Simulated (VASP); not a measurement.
AlGaN2, 32 atoms in the cell. The typed cell holds 32 atoms: a = 5.845 Å, b = 5.845 Å, c = 8.274 Å, α = 90.00°, β = 90.00°, γ = 90.00°. 

* Program: VASP 6.6.1
* Task: single point
* Functional: PBE
* Potentials or basis: VASP PAW PBE potentials, release 64 (Al, N, Ga_d)
* Cutoff: 520 eV
* k mesh: 2 × 2 × 2
* Occupations: fermi-dirac, width 0.026 eV
* Spin: no spin polarisation
* Dipole correction: no
* Further INCAR settings: LREAL = Auto; ALGO = Normal; EDIFF = 1e-06; NBANDS = 126

Potentials or basis: VASP PAW PBE potentials, release 64 (Al, N, Ga_d).

Run with:

```sh
$ cat potpaw_PBE.64/Al/POTCAR potpaw_PBE.64/N/POTCAR potpaw_PBE.64/Ga_d/POTCAR > POTCAR
$ mpirun -np 1 vasp_std > vasp.out
```

Hardware: 1 thread of AMD EPYC 9755 128-Core Processor, on a shared host.

**Question.** How long does it take, and how much memory?

**Answer.** Wall time 20 min on 1 thread of AMD EPYC 9755 128-Core Processor, on a shared host, peak memory 0.42 GiB. Counts: scf iterations 16, k points 8.
